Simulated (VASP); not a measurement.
# KRb (Pm-3m) in VASP: relaxation of volume and atoms at fixed shape with PBE

Aim: the relaxation of volume and atoms at fixed shape of KRb with PBE.

Program: VASP 6.6.1. These are calculated values, not measurements. Logs are shortened: lines on timing, memory, paths and dates and some standing lists are left out, and cuts for length are marked.

**1. The cell of the first run**

Symmetry: Pm-3m, No. 221, cubic system. Conventional cell: a = 5.410 Å, b = 5.410 Å, c = 5.410 Å, α = 90.00°, β = 90.00°, γ = 90.00°.

**2. Relaxation of volume and atoms at fixed shape, PBE**

INCAR

```
SYSTEM = KRb
PREC     = Accurate       ! precision mode
ENCUT    = 500            ! plane-wave cutoff, eV
EDIFF    = 1E-7           ! SCF threshold, eV
ISMEAR   = 1              ! smearing method
SIGMA    = 0.05           ! smearing width, eV
LREAL    = .FALSE.        ! projectors in reciprocal space
LASPH    = .TRUE.         ! aspherical terms in the spheres
NELM     = 120            ! most SCF steps
ALGO     = Normal         ! electronic algorithm
ISIF     = 8              ! what is computed and relaxed
LWAVE    = .FALSE.        ! write WAVECAR
LCHARG   = .FALSE.        ! write CHGCAR
GGA      = PE             ! functional
IBRION   = 2              ! ionic algorithm
NSW      = 80             ! ionic steps
EDIFFG   = -0.02          ! ionic threshold
GGA_COMPAT= .FALSE.      
NELMIN   = 4
```

KPOINTS

```
Automatic mesh
0
G
  4 4 4
  0 0 0
```

POSCAR

```
KRb
1.0
    5.4100000000      0.0000000000      0.0000000000
    0.0000000000      5.4100000000      0.0000000000
    0.0000000000      0.0000000000      5.4100000000
K Rb
1 1
Direct
    0.0000000000      0.0000000000      0.0000000000
    0.5000000000      0.5000000000      0.5000000000
```

Potentials or basis: VASP PAW PBE potentials, release 64 (K_sv, Rb_sv).

Launch:

```
$ cat potpaw_PBE.64/K_sv/POTCAR potpaw_PBE.64/Rb_sv/POTCAR > POTCAR
$ mpirun -np 1 vasp_std > vasp.out
```

OUTCAR:

```text
SYSTEM = KRb
   PREC = Accurate
   ENCUT = 500
   EDIFF = 1E-7
   ISMEAR = 1
   LREAL = .FALSE.
   LASPH = .TRUE.
   NELM = 120
   ISIF = 8
   GGA = PE
   IBRION = 2
   NSW = 80
   EDIFFG = -0.02
   NELMIN = 4

 ion  position               nearest neighbor table
   1  0.000  0.000  0.000-   2 4.69   2 4.69   2 4.69   2 4.69   2 4.69   2 4.69   2 4.69   2 4.69

   2  0.500  0.500  0.500-   1 4.69   1 4.69   1 4.69   1 4.69   1 4.69   1 4.69   1 4.69   1 4.69

  LATTYP: Found a simple cubic cell.
 ALAT       =     5.4100000000

  Lattice vectors:

 A1 = (   5.4100000000,   0.0000000000,   0.0000000000)
 A2 = (   0.0000000000,   5.4100000000,   0.0000000000)
 A3 = (   0.0000000000,   0.0000000000,   5.4100000000)

Analysis of symmetry for initial positions (statically):
=====================================================================
 Subroutine PRICEL returns:
 Original cell was already a primitive cell.

 Routine SETGRP: Setting up the symmetry group for a
 simple cubic supercell.

 Subroutine GETGRP returns: Found 48 space group operations
 (whereof 48 operations were pure point group operations)
 out of a pool of 48 trial point group operations.

The static configuration has the point symmetry O_h .

Analysis of symmetry for dynamics (positions and initial velocities):
=====================================================================
 Subroutine PRICEL returns:
 Original cell was already a primitive cell.

 Routine SETGRP: Setting up the symmetry group for a
 simple cubic supercell.

 Subroutine GETGRP returns: Found 48 space group operations
 (whereof 48 operations were pure point group operations)
 out of a pool of 48 trial point group operations.

The dynamic configuration has the point symmetry O_h .

 Subroutine INISYM returns: Found 48 space group operations
 (whereof 48 operations are pure point group operations),
 and found     1 'primitive' translations

----------------------------------------------------------------------------------------

                                     Primitive cell

  volume of cell :     158.3404

  direct lattice vectors                    reciprocal lattice vectors
     5.410000000  0.000000000  0.000000000     0.184842884  0.000000000  0.000000000
     0.000000000  5.410000000  0.000000000     0.000000000  0.184842884  0.000000000
     0.000000000  0.000000000  5.410000000     0.000000000  0.000000000  0.184842884

  length of vectors
     5.410000000  5.410000000  5.410000000     0.184842884  0.184842884  0.184842884

  position of ions in fractional coordinates (direct lattice)
     0.000000000  0.000000000  0.000000000
     0.500000000  0.500000000  0.500000000

  ion indices of the primitive-cell ions
   primitive index   ion index
                 1           1
                 2           2

----------------------------------------------------------------------------------------

 KPOINTS: Automatic mesh

Automatic generation of k-mesh.
 Grid dimensions read from file:
 generate k-points for:    4    4    4

 Generating k-lattice:

  Cartesian coordinates                     Fractional coordinates (reciprocal lattice)
     0.046210721  0.000000000  0.000000000     0.250000000  0.000000000  0.000000000
     0.000000000  0.046210721  0.000000000     0.000000000  0.250000000  0.000000000
     0.000000000  0.000000000  0.046210721     0.000000000  0.000000000  0.250000000

  Length of vectors
     0.046210721  0.046210721  0.046210721

  Shift w.r.t. Gamma in fractional coordinates (k-lattice)
     0.000000000  0.000000000  0.000000000

 Subroutine IBZKPT returns following result:
 ===========================================

 Found     10 irreducible k-points:

 Following reciprocal coordinates:
            Coordinates               Weight
  0.000000  0.000000  0.000000      1.000000
  0.250000  0.000000  0.000000      6.000000
  0.500000  0.000000  0.000000      3.000000
  0.250000  0.250000  0.000000     12.000000
  0.500000  0.250000  0.000000     12.000000
  0.500000  0.500000  0.000000      3.000000
  0.250000  0.250000  0.250000      8.000000
  0.500000  0.250000  0.250000     12.000000
  0.500000  0.500000  0.250000      6.000000
  0.500000  0.500000  0.500000      1.000000
   k-points           NKPTS =     10   k-points in BZ     NKDIM =     10   number of bands    NBANDS=     13
   number of dos      NEDOS =    301   number of ions     NIONS =      2
   total plane-waves  NPLWV =  64000
   dimension x,y,z NGX =    40 NGY =   40 NGZ =   40
   dimension x,y,z NGXF=    80 NGYF=   80 NGZF=   80
   ions per type =               1   1
   NGX,Y,Z   is equivalent  to a cutoff of  12.29, 12.29, 12.29 a.u.
   NGXF,Y,Z  is equivalent  to a cutoff of  24.58, 24.58, 24.58 a.u.
 SYSTEM =  KRb
   PREC   = accura    normal or accurate (medium, high low for compatibility)
   ISTART =      0    job   : 0-new  1-cont  2-samecut
   ICHARG =      2    charge: 1-file 2-atom 10-const
   ISPIN  =      1    spin polarized calculation?
   LNONCOLLINEAR =      F non collinear calculations
   LSORBIT =      F    spin-orbit coupling
   LASPH  =      T    aspherical Exc in radial PAW
   ENCUT  =  500.0 eV  36.75 Ry    6.06 a.u.   9.86  9.86  9.86*2*pi/ulx,y,z
   NELM   =    120;   NELMIN=  4; NELMDL= -5     # of ELM steps
   EDIFF  = 0.1E-06   stopping-criterion for ELM
   LREAL  =      F    real-space projection
   EDIFFG = -.2E-01   stopping-criterion for IOM
   NSW    =     80    number of steps for IOM
   IBRION =      2    ionic relax: 0-MD 1-quasi-New 2-CG
   NFREE  =      1    steps in history (QN), initial steepest desc. (CG)
   ISIF   =      8    stress and relaxation
   ISYM   =      2    0-nonsym 1-usesym 2-fastsym
   POTIM  = 0.5000    time-step for ionic-motion
   TEBEG  =    0.0;   TEEND  =   0.0 temperature during run
   PSTRESS=    0.0 pullay stress
   NELECT =      18.0000    total number of electrons
   NUPDOWN=      -1.0000    fix difference up-down
   EMIN   =  10.00;   EMAX   =-10.00  energy-range for DOS
   EFERMI =   0.00;   METHOD = LEGACY
   ISMEAR =     1;   SIGMA  =   0.05  broadening in eV -4-tet -1-fermi 0-gaus
   EFERMI_NEDOS =   21; number of points for ismear=-14 and -15
   IALGO  =     38    algorithm
   IMIX   =      4    mixing-type and parameters
     AMIX     =   0.40;   BMIX     =  1.00
     AMIX_MAG =   1.60;   BMIX_MAG =  1.00
  volume/ion in A,a.u.               =      79.17       534.27
  Fermi-wavevector in a.u.,A,eV,Ry     =   0.793052  1.498651  8.557135  0.628932
  Thomas-Fermi vector in A             =   1.898912
   LORBIT       =      0    0 simple, 1 ext, 2 COOP (PROOUT), +10 PAW based schemes
   GGA     = PE    functional components
   LHFCALC =     F    Hartree Fock is set to
   AEXX    =    0.0000 exact exchange contribution
   IVDW    =     0    specifies the selected vdW correction
   LEPSILON=     F    determine dielectric tensor
   LRPA    =     F    only Hartree local field effects (RPA)
 conjugate gradient relaxation of ions
 non-spin polarized calculation
 Methfessel and Paxton  Order N= 1 SIGMA  =   0.05
  energy-cutoff  :      500.00
  volume of cell :      158.34
 maximum number of plane-waves:      4068
 NGX is ok and might be reduce to    40

--------------------------------------- Ionic step        1  -------------------------------------------

 number of electron      18.0000003 magnetization

 Free energy of the ion-electron system (eV)
  ---------------------------------------------------
  ext. energy  EPLUGINS =         0.00000000
  ---------------------------------------------------
  free energy    TOTEN  =        -1.94412906 eV

  energy without entropy =       -1.94263576  energy(sigma->0) =       -1.94363130

------------------------ aborting loop because EDIFF is reached ----------------------------------------

  FORCE on cell =-STRESS in cart. coord.  units (eV):
  Direction    XX          YY          ZZ          XY          YZ          ZX
  --------------------------------------------------------------------------------------
  -------------------------------------------------------------------------------------
  Total        0.1411769      0.1411769      0.1411769      0.0000000      0.0000000      0.0000000
  in kB        1.4285071      1.4285071      1.4285071      0.0000000      0.0000000      0.0000000
  external PRESSURE =       1.4285071 kB  Pullay stress =       0.0000000 kB

 VOLUME and BASIS-vectors are now :
 -----------------------------------------------------------------------------
  energy-cutoff  :      500.00
  volume of cell :      158.34
      direct lattice vectors                 reciprocal lattice vectors
     5.410000000  0.000000000  0.000000000     0.184842884  0.000000000  0.000000000
     0.000000000  5.410000000  0.000000000     0.000000000  0.184842884  0.000000000
     0.000000000  0.000000000  5.410000000     0.000000000  0.000000000  0.184842884
[... 37 lines left out ...]
 POSITION                                       TOTAL-FORCE (eV/Angst)
 -----------------------------------------------------------------------------------
      0.00000      0.00000      0.00000         0.000000      0.000000      0.000000
      2.71421      2.71421      2.71421         0.000000      0.000000      0.000000
 -----------------------------------------------------------------------------------
    total drift:                                0.000000      0.000000     -0.000000

  FREE ENERGIE OF THE ION-ELECTRON SYSTEM (eV)
  ---------------------------------------------------
  free  energy   TOTEN  =        -1.9453840193 eV

  energy  without entropy=       -1.9438770418  energy(sigma->0) =       -1.94488169

--------------------------------------- Ionic step        3  -------------------------------------------

 number of electron      18.0000001 magnetization

 Free energy of the ion-electron system (eV)
  ---------------------------------------------------
  ext. energy  EPLUGINS =         0.00000000
  ---------------------------------------------------
  free energy    TOTEN  =        -1.94703749 eV

  energy without entropy =       -1.94549018  energy(sigma->0) =       -1.94652172

 E-fermi :  -0.1023     XC(G=0):  -5.5464

 val. band max:       -0.1087570097   @ k =   0.5000   0.2500   0.2500
 cond. band min:      -0.0524546941   @ k =   0.5000   0.2500   0.2500
 fundamental gap:      0.0563023156
 Fermi energy:        -0.1023079283

 k-point     1 :       0.0000    0.0000    0.0000
  band No.  band energies     occupation
      1     -32.2374      2.00000
      2     -28.9066      2.00000
      3     -15.7155      2.00000
      4     -15.7155      2.00000
      5     -15.7155      2.00000
      6     -12.9855      2.00000
      7     -12.9855      2.00000
      8     -12.9855      2.00000
      9      -2.1072      2.00000
     10       1.3937      0.00000
     11       1.3937      0.00000
     12       3.2798      0.00000
     13       3.2798      0.00000

 k-point     2 :       0.2500    0.0000    0.0000
  band No.  band energies     occupation
      1     -32.2374      2.00000
      2     -28.9065      2.00000
      3     -15.7188      2.00000
      4     -15.7152      2.00000
      5     -15.7152      2.00000
      6     -12.9968      2.00000
      7     -12.9849      2.00000
      8     -12.9849      2.00000
      9      -1.7342      2.00000
     10       0.6876     -0.00000
     11       1.6784      0.00000
[... 150 lines left out ...]
 POSITION                                       TOTAL-FORCE (eV/Angst)
 -----------------------------------------------------------------------------------
      0.00000      0.00000      0.00000         0.000000      0.000000      0.000000
      2.74185      2.74185      2.74185         0.000000      0.000000      0.000000
 -----------------------------------------------------------------------------------
    total drift:                                0.000000      0.000000     -0.000000

  FREE ENERGIE OF THE ION-ELECTRON SYSTEM (eV)
  ---------------------------------------------------
  free  energy   TOTEN  =        -1.9470374863 eV

  energy  without entropy=       -1.9454901772  energy(sigma->0) =       -1.94652172

 reached required accuracy - stopping structural energy minimisation
```

It took 47 s on 1 thread of Intel Xeon 8481C, shared host; peak memory 0.24 GiB.

Results:

- Free energy: -1.9470 eV
- Relaxed volume: 82.45 Å³/atom
- Relaxed cell: a = 5.484 Å, b = 5.484 Å, c = 5.484 Å, α = 90.00°, β = 90.00°, γ = 90.00°
- Space group after relaxing (to 0.1 Å): Pm-3m (No. 221)
- Energy gained by relaxing: 1.5 meV/atom
- Ionic steps: 3
- Pressure after relaxing: 0.0 GPa
- Band gap on the k mesh: zero (bands 9 and 10 overlap by 1.78 eV)

The path:
```csv
step,energy change (eV),largest force (eV/Å),pressure (GPa),volume (Å³)
1,0.0000,0.0000,0.14,158.34
2,-0.0013,0.0000,0.11,159.96
3,-0.0029,0.0000,0.00,164.90
```

Final structure:
```cif
data_structure
_symmetry_space_group_name_H-M 'P 1'
_symmetry_Int_Tables_number 1
_cell_length_a 5.4837
_cell_length_b 5.4837
_cell_length_c 5.4837
_cell_angle_alpha 90.000
_cell_angle_beta 90.000
_cell_angle_gamma 90.000
_cell_volume 164.90
loop_
_atom_site_label
_atom_site_type_symbol
_atom_site_fract_x
_atom_site_fract_y
_atom_site_fract_z
_atom_site_occupancy
K1 K 0.00000 0.00000 0.00000 1
Rb1 Rb 0.50000 0.50000 0.50000 1
```

The gap in the log of VASP goes by the Fermi energy; the results here count the filled bands.